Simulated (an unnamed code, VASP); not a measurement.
## BN: VASP beside the unnamed code

```
CELL_PARAMETERS angstrom
0.00000 3.58823 1.84313
1.34759 0.00000 1.84313
1.34759 3.58823 0.00000
ATOMIC_POSITIONS crystal
B 0.01440 0.01440 0.98560
N 0.65230 0.65230 0.34770
```

Change from the starting cell: strain +e along x and -e along y +0.0000, strain +e along z and -e/2 along x and y -0.1500.

Alike in both runs: functional PBE; dispersion D3(BJ); k mesh 12 × 12 × 12; occupations gaussian, width 0.05 eV; no spin polarisation.

The unnamed code relaxed the structure, and its values are those at the end. VASP's run is a single point on that final structure, the one shown.

|  | VASP | unnamed code |
| --- | --- | --- |
| version | VASP 6.6.1 | unnamed code |
| potentials or method | VASP PAW PBE potentials, release 64 (B, N) | scalar-relativistic, plane waves, PAW |
| plane-wave cutoff (eV) | 600 | 520 |
| valence electrons in the cell | 8 | 8 |

```tsv
	VASP	unnamed code	unnamed code less VASP
gap on the k mesh at the Fermi level (eV)	3.66	3.67	+0.006
least direct gap on the mesh (eV)	4.55	4.55	+0.002
pressure (GPa)	36.8	36.6	-0.19
rms of the force components (eV/Å)	0.003	0.006	+0.0027
```

Both programs put the cell under a high pressure, so it lies far from rest at this level. The unnamed code's warnings: stress scf threshold loose.

Run times:

|  | VASP | unnamed code |
| --- | --- | --- |
| wall time | not given | 14 s |
| run on | 1 core | 1 thread |
| processor | Intel Xeon 8259CL | AMD EPYC 9R45 (Zen 5) |
| launch command | `mpirun -np 1 vasp_std > vasp.out` | `dft run input.yaml --threads 1 --pin off --max-ram 2048MiB --backend cpu --events-out ev --progress --plain --runs-dir out` |

Each time is that of a single run on a shared host, so it is rough. The unnamed code's time covers its whole relaxation, of 5 steps. The unnamed code was a development build. These times show the scale of the cost.
